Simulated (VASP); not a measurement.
Wanted: the native input for a VASP 6.6.1 run.

```yaml
Task: single point
Functional: PBE
Dispersion: D3(BJ)
Potentials_or_basis: VASP PAW PBE potentials, release 64 (C, O, H)
Cutoff: 520 eV
k_mesh: 3 × 2 × 1
Occupations: gaussian, width 0.05 eV
Spin: no spin polarisation
Dipole_correction: yes
Further_INCAR_settings: LREAL = Auto; ALGO = Normal; EDIFF = 1e-07; NBANDS = 134
```

The structure of H2C49O lies in POSCAR:

```
H2C49O
1.0
    5.0301999808      0.0000000000      0.0000000000
    0.0000000000      7.1137770343      0.0000000000
    0.0000000000      0.0000000000     26.0494499760
C O H
49 1 2
Direct
    0.2500000000      0.5000000000      0.3071082118
    0.2500000000      0.0000000000      0.3071082118
    0.7500000000      0.5000000000      0.3071082118
    0.7500000000      0.0000000000      0.3071082118
    0.5000000000      0.6250000000      0.3071082118
    0.5000000000      0.1250000000      0.3071082118
    0.0000000000      0.6250000000      0.3071082118
    0.0000000000      0.1250000000      0.3071082118
    0.5000000000      0.7500000000      0.3553837031
    0.5000000000      0.2500000000      0.3553837031
    0.0000000000      0.7500000000      0.3553837031
    0.0000000000      0.2500000000      0.3553837031
    0.7500000000      0.8750000000      0.3553837031
    0.7500000000      0.3750000000      0.3553837031
    0.2500000000      0.8750000000      0.3553837031
    0.2500000000      0.3750000000      0.3553837031
    0.7500000000      0.0000000000      0.4036591944
    0.7500000000      0.5000000000      0.4036591944
    0.2500000000      0.0000000000      0.4036591944
    0.2500000000      0.5000000000      0.4036591944
    0.0000000000      0.1250000000      0.4036591944
    0.0000000000      0.6250000000      0.4036591944
    0.5000000000      0.1250000000      0.4036591944
    0.5000000000      0.6250000000      0.4036591944
   -0.0002241985      0.2509536525      0.4519792506
    0.0009102402      0.7499171312      0.4518548054
    0.4995698168      0.2503221347      0.4518116434
    0.4997950994      0.7505840140      0.4515693989
    0.2491565541      0.3750252113      0.4518428343
    0.2500035065      0.8743178416      0.4519510320
    0.7500690612      0.3746174392      0.4516219827
    0.7507582568      0.8745131743      0.4518829974
    0.2527795362      0.5021966690      0.5016441135
    0.2499439488      0.0050434350      0.5022413665
    0.7483296628      0.5023200562      0.5009001734
    0.7491881583      0.0005724646      0.4998679558
    0.5008679138      0.6223724507      0.5007510257
    0.5010299791      0.1236858040      0.4996903381
   -0.0027890319      0.6226120394      0.5017247739
   -0.0000331422      0.1208266083      0.5022586878
    0.4925467105      0.7588453884      0.5434134039
    0.5078141616      0.2503410181      0.5483600958
   -0.0042320223      0.7630980953      0.5441920093
    0.0052236909      0.2704090259      0.5439942161
    0.7406180263      0.8729610495      0.5491448842
    0.7568064238      0.3673292102      0.5442685303
    0.2451292039      0.8564377807      0.5439568429
    0.2544033490      0.3629660720      0.5443880366
   -0.2817327321      1.0011236672      0.5968002400
   -0.4964998952      1.1324472038      0.5930459104
   -0.0916874717      1.0761329857      0.6030849492
   -0.3248952394      0.9154237021      0.6307345489
```

These files were run (other wordings do the same):

INCAR

```
ALGO = Normal ; DIPOL = 0.5 0.5 0.441
EDIFF = 1E-7 ; ENCUT = 520
GGA = PE ; IDIPOL = 3
ISIF = 2 ; ISMEAR = 0
IVDW = 12 ; LASPH = T
LCHARG = F ; LDIPOL = T
LREAL = Auto ; LWAVE = F
NBANDS = 134 ; NELM = 80
PREC = Accurate ; SIGMA = 0.05
```

KPOINTS

```
k-points
0
Gamma
  3 2 1
```

Potentials or basis: VASP PAW PBE potentials, release 64 (C, O, H).

The run is started by

```console
$ cat potpaw_PBE.64/C/POTCAR potpaw_PBE.64/O/POTCAR potpaw_PBE.64/H/POTCAR > POTCAR
$ mpirun -np 1 vasp_std > vasp.out
```

Results of the run:

| Item | Value |
| --- | --- |
| Largest force | 4.731 eV/Å |
| Band gap on the k mesh | zero (filled and empty bands overlap) |
| Dispersion energy per atom | -0.151 eV |

Caveat: the k points lie up to 0.44 Å⁻¹ apart.

Run time: 19 min on 1 thread of Intel(R) Xeon(R) 6975P-C (Granite Rapids), with other jobs on the host, peak memory 0.98 GiB.
